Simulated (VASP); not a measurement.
**Li3OF: single point with PBE**

The system is Li3OF.

```
CELL_PARAMETERS angstrom
3.74519 0.00000 0.00000
0.00000 3.74519 0.00000
0.00000 0.00000 3.74519
ATOMIC_POSITIONS crystal
O 0.00000 0.00000 0.00000
F 0.50000 0.50000 0.50000
Li 0.50000 0.50000 0.00000
Li 0.50000 0.00000 0.50000
Li 0.00000 0.50000 0.50000
```

```yaml
Program: VASP 6.6.1
Task: single point
Functional: PBE
Potentials_or_basis: VASP PAW PBE potentials, release 64 (O, F, Li_sv)
Cutoff: 750 eV
k_mesh: 4 × 4 × 4
Occupations: gaussian, width 0.05 eV
Spin: no spin polarisation
Dipole_correction: no
Further_INCAR_settings: ALGO = Normal; EDIFF = 1e-06; NBANDS = 19
```

* Pressure: -7.8 GPa
* Band gap on the k mesh: 2.77 eV (least direct gap 3.05 eV)

Levels at points of the mesh, in eV from the valence-band top:
```tsv
k point	band 7	band 8	band 9	band 10	band 11	band 12	band 13	band 14	band 15	band 16
(0.00, 0.00, 0.00)	-7.05	-7.05	-0.27	-0.27	-0.27	2.77	9.20	9.20	9.55	9.55
(0.50, 0.00, 0.00)	-6.96	-6.72	-1.46	-0.22	-0.22	4.41	6.85	8.27	9.46	9.46
(0.50, 0.50, 0.00)	-6.76	-6.76	-1.11	-1.11	0.00	4.22	6.58	8.03	8.03	9.06
(0.50, 0.50, 0.50)	-6.60	-6.60	-1.46	-1.46	-1.46	7.01	7.01	7.01	8.54	9.53
```

Wall time 15 s on 1 thread of Intel Xeon 8481C, on a shared host, peak memory 0.2 GiB.

Caveat: the cell stands under tension. A k mesh can miss the band edges.
